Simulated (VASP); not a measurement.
Input of a VASP 6.6.1 run:

Contents of INCAR:

```
  ALGO = Normal
  EDIFF = 1E-6
  ENCUT = 520
  GGA = CA
  ISIF = 2
  ISMEAR = -1
  LASPH = True
  LCHARG = True
  LELF = True
  LREAL = False
  LVHAR = True
  LWAVE = False
  NBANDS = 25
  NELM = 100
  PREC = Accurate
  SIGMA = 0.05
```

KPOINTS

```
k-points
0
Gamma
  9 9 5
```

The input POSCAR:

```
CuO
1.0
    2.8985710625      0.0000000000      0.0000000000
    0.0393315255      2.8983481113      0.0000000000
    0.0176112532      0.0173591088      5.2106205905
Cu O
2 2
Direct
    0.0000000000      0.5000000000      0.0000000000
    0.5000000000      0.0000000000      0.5000000000
    0.9984239700      0.0016717800      0.7498871000
    0.0015760300      0.9983282200      0.2501129000
```

Potentials or basis: VASP PAW LDA potentials, release 64 (Cu, O).

Launch:

```bash
$ cat potpaw_LDA.64/Cu/POTCAR potpaw_LDA.64/O/POTCAR > POTCAR
$ mpirun -np 1 vasp_std > vasp.out
```

Problem. Predict the pressure.

Solution. -10.6 GPa.

Problem. Estimate the largest force.

Solution. 0.016 eV/Å.

Problem. Estimate the band gap on the k mesh.

Solution. Zero (bands 17 and 18 overlap by 0.93 eV).

Stress tensor (GPa, compression positive):
```
 -8.38  -0.16  -0.04
 -0.16  -8.41  -0.03
 -0.04  -0.03 -15.05
```

Caveat: the stress differs along the axes, from -15 to -8 GPa; semilocal functionals often make such compounds metallic where correlation or magnetic order opens a gap, which also shifts bond lengths. With open d or f shells a metallic result of LDA can be an artefact of self-interaction; +U or a hybrid may open a gap.

The LDA single point behind this (4 atoms in its input) took 1.8 min on one MPI rank of Intel Xeon Platinum 8559C (Emerald Rapids). The host was shared with other jobs.
